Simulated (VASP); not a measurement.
Input of a VASP 6.6.1 run:

The input INCAR:

```
SYSTEM = WSe2
PREC = Accurate
ENCUT = 520
EDIFF = 1E-6
ISMEAR = 0
SIGMA = 0.02
LREAL = .FALSE.
LASPH = .TRUE.
NELM = 80
ALGO = Normal
ISIF = 2
LWAVE = .FALSE.
LCHARG = .FALSE.
GGA = PE
NBANDS = 35
```

The input KPOINTS:

```
regular mesh
0
G
  12 12 2
  0 0 0
```

File POSCAR:

```
WSe2
1.0
    3.3206014846      0.0000000000      0.0000000000
   -1.6603007423      2.8757252415      0.0000000000
    0.0000000000      0.0000000000     15.3447035964
W Se
2 4
Direct
    0.6666666619      0.3333333381      0.7500000000
    0.3333333381      0.6666666619      0.2500000000
    0.3333333286      0.6666666714      0.8593691318
    0.6666666714      0.3333333286      0.3593691318
    0.3333333286      0.6666666714      0.6406308682
    0.6666666714      0.3333333286      0.1406308682
```

Potentials or basis: VASP PAW PBE potentials, release 64 (W_sv, Se).

The run is started by

```bash
$ cat potpaw_PBE.64/W_sv/POTCAR potpaw_PBE.64/Se/POTCAR > POTCAR
$ mpirun -np 1 vasp_std > vasp.out
```

Q: Estimate the band gap on the k mesh.

A: 1.48 eV (least direct gap 1.53 eV).

Q: What does it give for the largest force?

A: 0.045 eV/Å.

Q: Predict the pressure.

A: 0.2 GPa.

Stress tensor (GPa, compression positive):
```
0.22 0.00 0.00
0.00 0.22 0.00
0.00 0.00 0.31
```

Caveat: the cell differs from its parent crystal (uniaxial strain along c: +2.0 %, then relaxed in part); spin-orbit coupling is left out, which moves the levels of the heavy elements; this functional lacks dispersion, which binds layers or chains, so the pressure and a relaxed spacing across them are unreliable. A k mesh can miss the band edges.

Timing: the PBE single point behind this (6 atoms in its input) needed 2.3 min on one MPI rank of Intel Xeon 6975P-C (Granite Rapids). The host was shared, so the time is rough.
